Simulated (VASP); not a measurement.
Here is a VASP 6.6.1 calculation.

INCAR

```
PREC = Accurate ; ENCUT = 600
EDIFF = 1E-6 ; ISMEAR = 1
SIGMA = 0.15 ; LREAL = F
LASPH = T ; NELM = 200
ALGO = Normal ; ISIF = 2
LWAVE = F ; LCHARG = T
ISPIN = 2 ; MAGMOM = 1.5
LORBIT = 11 ; LMAXMIX = 4
GGA = PE ; LELF = T
LVHAR = T ; NBANDS = 15
GGA_COMPAT = F
```

File KPOINTS:

```
Automatic mesh
0
Gamma
  15 15 15
```

File POSCAR:

```
Ni
1.0
    0.0000000000      1.7619350000      1.7619350000
    1.7619350000      0.0000000000      1.7619350000
    1.7619350000      1.7619350000      0.0000000000
Ni
1
Direct
    0.0000000000      0.0000000000      0.0000000000
```

Potentials or basis: VASP PAW PBE potentials, release 64 (Ni).

The run is started by

```bash
$ cat potpaw_PBE.64/Ni/POTCAR > POTCAR
$ mpirun -np 1 vasp_std > vasp.out
```

What does it give for the site moments?

Ni +0.66 μB.

What does it give for the net moment?

0.65 μB per cell.

Time and hardware: the PBE single point behind this took 47 s on one MPI rank of Intel Xeon 8481C. The host was shared, so the time is rough.
